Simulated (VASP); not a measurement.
A run of VASP 6.6.1 is set up as follows.

File INCAR:

```
SYSTEM = AlN
PREC = Accurate
ENCUT = 520
EDIFF = 1E-7
ISMEAR = 0
SIGMA = 0.05
LREAL = .False.
LASPH = .True.
NELM = 60
ALGO = Normal
ISIF = 2
LWAVE = .False.
LCHARG = .False.
GGA = PE
NBANDS = 16
```

The input KPOINTS:

```
regular mesh
0
Gamma
  12 12 6
  0 0 0
```

File POSCAR:

```
AlN
1.0
    3.1302395629      0.0000000000      0.0000000000
   -1.5651197815      2.7108669814      0.0000000000
    0.0000000000      0.0000000000      5.0179796548
Al N
2 2
Direct
    0.3333333333      0.6666666667      0.0017287175
    0.6666666667      0.3333333333      0.5017287175
    0.4045965737      0.7188349793      0.3832712825
    0.6666666667      0.3333333333      0.8832712825
```

Potentials or basis: VASP PAW PBE potentials, release 64 (Al, N).

Launch:

```console
$ cat potpaw_PBE.64/Al/POTCAR potpaw_PBE.64/N/POTCAR > POTCAR
$ mpirun -np 1 vasp_std > vasp.out
```

**Question.** Estimate the pressure.

**Answer.** 1.9 GPa.

**Question.** What does it give for the largest force?

**Answer.** 2.631 eV/Å.

Forces in eV/Å, atoms in the order of the input:
```
Al   0.214  0.212  0.078
Al   0.953  1.944  0.492
N   -1.233 -2.257 -0.557
N    0.066  0.101 -0.013
```

Caveat: the cell differs from its parent crystal (atom 3 (N) moved +0.200 Å along Cartesian [1 1 0]); the stress differs along the axes, from -3 to 8 GPa; forces of over 1 eV/Å act on the atoms, so gaps and moduli don't describe the material at rest.

Timing: the PBE single point behind this (4 atoms in its input) took 5.1 min on one MPI rank of virtual AMD Turin. The host was shared, so the time is rough.
